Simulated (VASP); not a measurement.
# Ni (P6_3/mmc) in VASP: further runs

The runs below take Ni through relaxation of cell and atoms, single point, with LDA, BLYP+D3(BJ).

Program: VASP 6.6.1. These are calculated values, not measurements. Logs are shortened: lines on timing, memory, paths and dates and some standing lists are left out, and cuts for length are marked.

## Step 1: The cell of the first run

It takes space group P6_3/mmc (No. 194, hexagonal). Conventional cell: a = 2.448 Å, b = 2.448 Å, c = 4.073 Å, α = 90.00°, β = 90.00°, γ = 120.00°. Within 3.2 Å of Ni (site symmetry -6m2) lie 12 Ni at 2.45 to 2.48 Å.

This isn't the form of Ni at room conditions, which is fcc.

## Step 2: Relaxation of cell and atoms, LDA, collinear spin, ferromagnetic start

Contents of INCAR:

```
ALGO = Normal
EDIFF = 1E-7
EDIFFG = -0.01
ENCUT = 600
GGA = CA
GGA_COMPAT = F
IBRION = 2
ISIF = 3
ISMEAR = -1
ISPIN = 2
LASPH = T
LCHARG = F
LMAXMIX = 4
LORBIT = 11
LREAL = F
LWAVE = F
MAGMOM = 2 2
NELM = 200
NELMIN = 4
NSW = 100
PREC = Accurate
SIGMA = 0.2
```

Contents of KPOINTS:

```
k-points
0
Gamma
  7 7 4
```

Contents of POSCAR:

```
Ni
1.0
    2.4480200000      0.0000000000      0.0000000000
   -1.2240100000      2.1200500000      0.0000000000
    0.0000000000      0.0000000000      4.0728100000
Ni
2
Direct
    0.3333333333      0.6666666667      0.2500000000
    0.6666666667      0.3333333333      0.7500000000
```

Potentials or basis: VASP PAW LDA potentials, release 64 (Ni).

Command:

```
$ cat potpaw_LDA.64/Ni/POTCAR > POTCAR
$ mpirun -np 1 vasp_std > vasp.out
```

OUTCAR:

```text
EDIFF = 1E-7
   EDIFFG = -0.01
   ENCUT = 600
   GGA = CA
   IBRION = 2
   ISIF = 3
   ISMEAR = -1
   ISPIN = 2
   LASPH = T
   LORBIT = 11
   LREAL = F
   NELM = 200
   NELMIN = 4
   NSW = 100
   PREC = Accurate

 ion  position               nearest neighbor table
   1  0.333  0.667  0.250-   2 2.48   2 2.48   2 2.48   2 2.48   2 2.48   2 2.48
   2  0.667  0.333  0.750-   1 2.48   1 2.48   1 2.48   1 2.48   1 2.48   1 2.48

  LATTYP: Found a hexagonal cell.
 ALAT       =     2.4480200000
 C/A-ratio  =     1.6637159827

  Lattice vectors:

 A1 = (   2.4480200000,   0.0000000000,   0.0000000000)
 A2 = (  -1.2240100000,   2.1200500000,   0.0000000000)
 A3 = (   0.0000000000,   0.0000000000,   4.0728100000)

Analysis of symmetry for initial positions (statically):
=====================================================================
 Subroutine PRICEL returns:
 Original cell was already a primitive cell.

 Routine SETGRP: Setting up the symmetry group for a
 hexagonal supercell.

 Subroutine GETGRP returns: Found 24 space group operations
 (whereof 12 operations were pure point group operations)
 out of a pool of 24 trial point group operations.

The static configuration has the point symmetry D_3d.
 The point group associated with its full space group is D_6h.

Analysis of symmetry for dynamics (positions and initial velocities):
=====================================================================
 Subroutine PRICEL returns:
 Original cell was already a primitive cell.

 Routine SETGRP: Setting up the symmetry group for a
 hexagonal supercell.

 Subroutine GETGRP returns: Found 24 space group operations
 (whereof 12 operations were pure point group operations)
 out of a pool of 24 trial point group operations.

The dynamic configuration has the point symmetry D_3d.
 The point group associated with its full space group is D_6h.

Analysis of structural, dynamic, and magnetic symmetry:
=====================================================================
 Subroutine PRICEL returns:
 Original cell was already a primitive cell.

 Routine SETGRP: Setting up the symmetry group for a
 hexagonal supercell.

 Subroutine GETGRP returns: Found 24 space group operations
 (whereof 12 operations were pure point group operations)
 out of a pool of 24 trial point group operations.

The overall configuration has the point symmetry D_3d.
 The point group associated with its full space group is D_6h.

 Subroutine INISYM returns: Found 24 space group operations
[... 94 lines left out ...]
   ENCUT  =  600.0 eV  44.10 Ry    6.64 a.u.   4.89  4.89  8.13*2*pi/ulx,y,z
   NELM   =    200;   NELMIN=  4; NELMDL= -5     # of ELM steps
   EDIFF  = 0.1E-06   stopping-criterion for ELM
   LREAL  =      F    real-space projection
   EDIFFG = -.1E-01   stopping-criterion for IOM
   NSW    =    100    number of steps for IOM
   IBRION =      2    ionic relax: 0-MD 1-quasi-New 2-CG
   NFREE  =      1    steps in history (QN), initial steepest desc. (CG)
   ISIF   =      3    stress and relaxation
   ISYM   =      2    0-nonsym 1-usesym 2-fastsym
   POTIM  = 0.5000    time-step for ionic-motion
   TEBEG  =    0.0;   TEEND  =   0.0 temperature during run
   PSTRESS=    0.0 pullay stress
   NELECT =      20.0000    total number of electrons
   NUPDOWN=      -1.0000    fix difference up-down
   EMIN   =  10.00;   EMAX   =-10.00  energy-range for DOS
   EFERMI =   0.00;   METHOD = LEGACY
   ISMEAR =    -1;   SIGMA  =   0.20  broadening in eV -4-tet -1-fermi 0-gaus
   EFERMI_NEDOS =   21; number of points for ismear=-14 and -15
   IALGO  =     38    algorithm
   IMIX   =      4    mixing-type and parameters
     AMIX     =   0.40;   BMIX     =  1.00
     AMIX_MAG =   1.60;   BMIX_MAG =  1.00
  volume/ion in A,a.u.               =      10.57        71.32
  Fermi-wavevector in a.u.,A,eV,Ry     =   1.607187  3.037143 35.144532  2.583050
  Thomas-Fermi vector in A             =   2.703256
   LORBIT       =     11    0 simple, 1 ext, 2 COOP (PROOUT), +10 PAW based schemes
   GGA     = CA    functional components
   LHFCALC =     F    Hartree Fock is set to
   AEXX    =    0.0000 exact exchange contribution
   IVDW    =     0    specifies the selected vdW correction
   LEPSILON=     F    determine dielectric tensor
   LRPA    =     F    only Hartree local field effects (RPA)
 conjugate gradient relaxation of ions
 spin polarized calculation
  energy-cutoff  :      600.00
  volume of cell :       21.14
 maximum number of plane-waves:       720
 NGX is ok and might be reduce to    20

--------------------------------------- Ionic step        1  -------------------------------------------

 number of electron      20.0000003 magnetization       0.4093048

 Free energy of the ion-electron system (eV)
  ---------------------------------------------------
  ext. energy  EPLUGINS =         0.00000000
  ---------------------------------------------------
  free energy    TOTEN  =       -13.30488191 eV

  energy without entropy =      -12.81475761  energy(sigma->0) =      -13.05981976

 E-fermi :   9.4335     XC(G=0): -13.7845

 val. band max:        9.4312060305   @ k =   0.4286  -0.0000   0.0000
 cond. band min:       9.4359977796   @ k =   0.4286  -0.0000   0.0000
 fundamental gap:      0.0047917491
 Fermi energy:         9.4335375976

 spin component 1

 k-point     1 :       0.0000    0.0000    0.0000
  band No.  band energies     occupation
      1       0.2716      1.00000
      2       4.6021      1.00000
      3       7.1660      0.99999
      4       7.3185      0.99997
      5       7.3186      0.99997
      6       7.5900      0.99990
[... 1121 lines left out ...]
--------------------------------------- Ionic step        7  -------------------------------------------

 number of electron      20.0000003 magnetization       0.0008343

 Free energy of the ion-electron system (eV)
  ---------------------------------------------------
  ext. energy  EPLUGINS =         0.00000000
  ---------------------------------------------------
  free energy    TOTEN  =       -13.33957732 eV

  energy without entropy =      -12.85144731  energy(sigma->0) =      -13.09551232

 E-fermi :  10.1546     XC(G=0): -14.0740

 val. band max:       10.1464268423   @ k =   0.1429   0.1429   0.5000
 cond. band min:      10.2805365539   @ k =   0.2857   0.0000   0.5000
 fundamental gap:      0.1341097115
 Fermi energy:        10.1546212578

 spin component 1

 k-point     1 :       0.0000    0.0000    0.0000
  band No.  band energies     occupation
      1       0.6604      1.00000
      2       5.1273      1.00000
      3       7.9099      0.99999
      4       8.0112      0.99998
      5       8.0112      0.99998
      6       8.3224      0.99989
[... 933 lines left out ...]
  FREE ENERGIE OF THE ION-ELECTRON SYSTEM (eV)
  ---------------------------------------------------
  free  energy   TOTEN  =       -13.3395773247 eV

  energy  without entropy=      -12.8514473126  energy(sigma->0) =      -13.09551232

 reached required accuracy - stopping structural energy minimisation

 total charge

# of ion       s       p       d       tot
------------------------------------------
    1        0.530   0.567   8.371   9.468
    2        0.530   0.567   8.371   9.468
--------------------------------------------------
tot          1.061   1.134  16.742  18.937

 magnetization (x)

# of ion       s       p       d       tot
------------------------------------------
    1       -0.000  -0.000   0.000   0.000
    2       -0.000  -0.000   0.000   0.000
--------------------------------------------------
tot         -0.000  -0.000   0.001   0.001
```

Run time: 91 s. Hardware: 1 thread of Intel Xeon 8481C, shared host; peak memory 0.15 GiB.

Results:

```yaml
Free_energy: -13.3396 eV
Relaxed_volume: 10.07 Å³/atom
Relaxed_cell: a = 2.420 Å, b = 2.420 Å, c = 3.974 Å, α = 90.00°, β = 90.00°, γ = 120.00°
Space_group_after_relaxing_to_0.1_Å: P6_3/mmc (No. 194)
Energy_gained_by_relaxing: 17.3 meV/atom
Ionic_steps: 7
Pressure_after_relaxing: 0.1 GPa
Band_gap_on_the_k_mesh: zero (filled and empty bands overlap)
Net_moment: 0.00 μB per cell
Valence_electrons_inside_the_program's_atomic_spheres: Ni 9.47
```

Step by step:
```
step  energy change (eV)  largest force (eV/Å)  pressure (GPa)  volume (Å³)
   1              0.0000                0.0000          -10.30        21.14
   2              0.0105                0.0000           14.76        19.13
   3             -0.0340                0.0000            0.00        20.16
   4             -0.0340                0.0000            0.24        20.14
   5             -0.0346                0.0000            0.14        20.15
   6             -0.0347                0.0000            0.11        20.15
   7             -0.0347                0.0000            0.11        20.15
```

Final structure:
```
Ni
1.0
     2.41964    0.00000    0.00000
    -1.20982    2.09547    0.00000
     0.00000    0.00000    3.97392
Ni
2
Direct
  0.33333 0.66667 0.25000
  0.66667 0.33333 0.75000
```

Levels at points of the mesh, in eV from the Fermi level:
Spin up:
```
           k point  band 6  band 7  band 8  band 9  band 10  band 11  band 12  band 13  band 14  band 15
(0.00, 0.00, 0.00)   -1.83   -1.83   -1.36   -1.36    -0.42    -0.28    -0.28     6.42    23.40    25.88
(0.00, 0.00, 0.50)   -2.19   -2.19   -2.19   -0.60    -0.60    -0.60    -0.60    15.22    15.22    24.13
```
Spin down:
```
           k point  band 8  band 9  band 10  band 11  band 12  band 13
(0.00, 0.00, 0.00)   -1.36   -1.36    -0.42    -0.27    -0.27     6.42
(0.00, 0.00, 0.50)   -2.19   -0.60    -0.60    -0.60    -0.60    15.22
```

Caveat: the k points lie up to 0.43 Å⁻¹ apart in the final cell, too coarse for converged energies and pressures of a metal; the moments typed at the start vanished in this run.

## Step 3: Single point, BLYP+D3(BJ), collinear spin, ferromagnetic start

This run uses another cell than the first one, of 10.61 Å³/atom.

Contents of INCAR:

```
SYSTEM = Ni
  AGGAC = 1.0
  AGGAX = 1.0
  ALDAC = 0.0
  ALDAX = 1.0
  ALGO = Normal
  EDIFF = 1E-6
  ENCUT = 600
  GGA = B5
  GGA_COMPAT = .False.
  ISIF = 2
  ISMEAR = -1
  ISPIN = 2
  IVDW = 12
  LASPH = .True.
  LCHARG = .False.
  LMAXMIX = 4
  LORBIT = 11
  LREAL = .False.
  LWAVE = .False.
  MAGMOM = 2 2
  NBANDS = 21
  NELM = 200
  PREC = Accurate
  SIGMA = 0.2
  VDW_A1 = 0.4298
  VDW_A2 = 4.2359
  VDW_S6 = 1.0
  VDW_S8 = 2.6996
```

Contents of KPOINTS:

```
k-points
0
Gamma
  7 7 4
  0 0 0
```

Contents of POSCAR:

```
Ni
1.0
    2.4626246039      0.0000000000      0.0000000000
   -1.2313123019      2.1326954669      0.0000000000
    0.0000000000      0.0000000000      4.0421098657
Ni
2
Direct
    0.3333333333      0.6666666667      0.2500000000
    0.6666666667      0.3333333333      0.7500000000
```

Potentials or basis: VASP PAW PBE potentials, release 64 (Ni).

Command:

```
$ cat potpaw_PBE.64/Ni/POTCAR > POTCAR
$ mpirun -np 1 vasp_std > vasp.out
```

OUTCAR:

```text
SYSTEM = Ni
   EDIFF = 1E-6
   ENCUT = 600
   GGA = B5
   ISIF = 2
   ISMEAR = -1
   ISPIN = 2
   IVDW = 12
   LASPH = .True.
   LORBIT = 11
   LREAL = .False.
   NELM = 200
   PREC = Accurate
 IVDW          = 12

 ion  position               nearest neighbor table
   1  0.333  0.667  0.250-   2 2.47   2 2.47   2 2.47   2 2.47   2 2.47   2 2.47
   2  0.667  0.333  0.750-   1 2.47   1 2.47   1 2.47   1 2.47   1 2.47   1 2.47

  LATTYP: Found a hexagonal cell.
 ALAT       =     2.4626246039
 C/A-ratio  =     1.6413828804

  Lattice vectors:

 A1 = (   2.4626246039,   0.0000000000,   0.0000000000)
 A2 = (  -1.2313123019,   2.1326954669,   0.0000000000)
[... 1369 lines left out ...]

 VOLUME and BASIS-vectors are now :
 -----------------------------------------------------------------------------
  energy-cutoff  :      600.00
  volume of cell :       21.23
      direct lattice vectors                 reciprocal lattice vectors
     2.462624604  0.000000000  0.000000000     0.406070823  0.234445099  0.000000000
    -1.231312302  2.132695467  0.000000000     0.000000000  0.468890198  0.000000000
     0.000000000  0.000000000  4.042109866     0.000000000  0.000000000  0.247395552

 POSITION                                       TOTAL-FORCE (eV/Angst)
 -----------------------------------------------------------------------------------
     -0.00000      1.42180      1.01053        -0.000000      0.000000      0.000000
      1.23131      0.71090      3.03158         0.000000      0.000000      0.000000
 -----------------------------------------------------------------------------------
    total drift:                               -0.000000      0.000000     -0.000000

  FREE ENERGIE OF THE ION-ELECTRON SYSTEM (eV)
  ---------------------------------------------------
  free  energy   TOTEN  =       -11.4666106321 eV

  energy  without entropy=      -11.0075488048  energy(sigma->0) =      -11.23707972

 total charge

# of ion       s       p       d       tot
------------------------------------------
    1        0.508   0.504   8.385   9.398
    2        0.508   0.504   8.385   9.398
--------------------------------------------------
tot          1.016   1.008  16.771  18.795

 magnetization (x)

# of ion       s       p       d       tot
------------------------------------------
    1       -0.003  -0.012   0.389   0.374
    2       -0.003  -0.012   0.389   0.374
--------------------------------------------------
tot         -0.006  -0.025   0.779   0.748
```

It took 42 s on 1 thread of Intel Xeon 8481C, shared host; peak memory 0.16 GiB.

What came out:

```
Free energy                                           : -11.4666 eV
Pressure                                              : -0.2 GPa
Net moment                                            : 0.74 μB per cell
Site moments                                          : Ni +0.37 μB
Valence electrons inside the program's atomic spheres : Ni 9.40
Dispersion energy per atom                            : -1.078 eV
```

Caveat: the k points lie up to 0.42 Å⁻¹ apart; the dispersion term is far too large for a dense solid, which distorts pressure and volume; the PAW data sets were made with another functional, which shifts forces and pressure a little.

## Step 4: Relaxation of cell and atoms, BLYP+D3(BJ), collinear spin, ferromagnetic start

Contents of INCAR:

```
AGGAC = 1.0
AGGAX = 1.0
ALDAC = 0.0
ALDAX = 1.0
ALGO = Normal
EDIFF = 1E-7
EDIFFG = -0.01
ENCUT = 600
GGA = B5
GGA_COMPAT = F
IBRION = 2
ISIF = 3
ISMEAR = -1
ISPIN = 2
IVDW = 12
LASPH = T
LCHARG = F
LMAXMIX = 4
LORBIT = 11
LREAL = F
LWAVE = F
MAGMOM = 2 2
NELM = 200
NELMIN = 4
NSW = 100
PREC = Accurate
SIGMA = 0.2
VDW_A1 = 0.4298
VDW_A2 = 4.2359
VDW_S6 = 1.0
VDW_S8 = 2.6996
```

Contents of KPOINTS:

```
k-points
0
Gamma
  7 7 4
```

Contents of POSCAR:

```
Ni
1.0
    2.4480200000      0.0000000000      0.0000000000
   -1.2240100000      2.1200500000      0.0000000000
    0.0000000000      0.0000000000      4.0728100000
Ni
2
Direct
    0.3333333333      0.6666666667      0.2500000000
    0.6666666667      0.3333333333      0.7500000000
```

Command:

```
$ cat potpaw_PBE.64/Ni/POTCAR > POTCAR
$ mpirun -np 1 vasp_std > vasp.out
```

Run time: 3.6 min. Hardware: 1 thread of Intel Xeon 8481C, shared host; peak memory 0.17 GiB.

The run converged. Its results:

```
Free energy                                           : -11.4665 eV
Relaxed volume                                        : 10.61 Å³/atom
Relaxed cell                                          : a = 2.462 Å, b = 2.462 Å, c = 4.042 Å, α = 90.00°, β = 90.00°, γ = 120.00°
Space group after relaxing (to 0.1 Å)                 : P6_3/mmc (No. 194)
Energy gained by relaxing                             : 0.9 meV/atom
Ionic steps                                           : 5
Pressure after relaxing                               : 0.0 GPa
Net moment                                            : 0.74 μB per cell
Site moments                                          : Ni +0.37 μB
Valence electrons inside the program's atomic spheres : Ni 9.40
Dispersion energy per atom                            : -1.079 eV
```

The path:
```tsv
step	energy change (eV)	largest force (eV/Å)	pressure (GPa)	volume (Å³)
1	0.0000	0.0000	0.69	21.14
2	-0.0015	0.0000	-0.65	21.28
3	-0.0015	0.0000	-0.70	21.28
4	-0.0017	0.0000	0.31	21.17
5	-0.0018	0.0000	-0.03	21.21
```

Final structure:
```cif
data_structure
_symmetry_space_group_name_H-M 'P 1'
_symmetry_Int_Tables_number 1
_cell_length_a 2.4616
_cell_length_b 2.4616
_cell_length_c 4.0420
_cell_angle_alpha 90.000
_cell_angle_beta 90.000
_cell_angle_gamma 120.000
_cell_volume 21.21
loop_
_atom_site_label
_atom_site_type_symbol
_atom_site_fract_x
_atom_site_fract_y
_atom_site_fract_z
_atom_site_occupancy
Ni1 Ni 0.33333 0.66667 0.25000 1
Ni2 Ni 0.66667 0.33333 0.75000 1
```

Levels at points of the mesh, in eV from the Fermi level:
Spin up:
```csv
k point,band 7,band 8,band 9,band 10,band 11,band 12,band 13,band 14
"(0.00, 0.00, 0.00)",-1.95,-1.52,-1.52,-0.53,-0.53,-0.15,5.92,23.27
"(0.00, 0.00, 0.50)",-2.27,-2.27,-0.83,-0.83,-0.83,-0.83,14.74,14.74
```
Spin down:
```
           k point  band 7  band 8  band 9  band 10  band 11  band 12  band 13  band 14
(0.00, 0.00, 0.00)   -1.56   -1.13   -1.13    -0.16    -0.12    -0.12     6.16    23.22
(0.00, 0.00, 0.50)   -1.89   -1.89   -0.42    -0.42    -0.42    -0.42    14.84    14.84
```

Caveat: the k points lie up to 0.42 Å⁻¹ apart in the final cell; the dispersion term is far too large for a dense solid, which distorts pressure and volume; the PAW data sets were made with another functional, which shifts forces and pressure a little.

The gap in the log of VASP goes by the Fermi energy; the results here count the filled bands.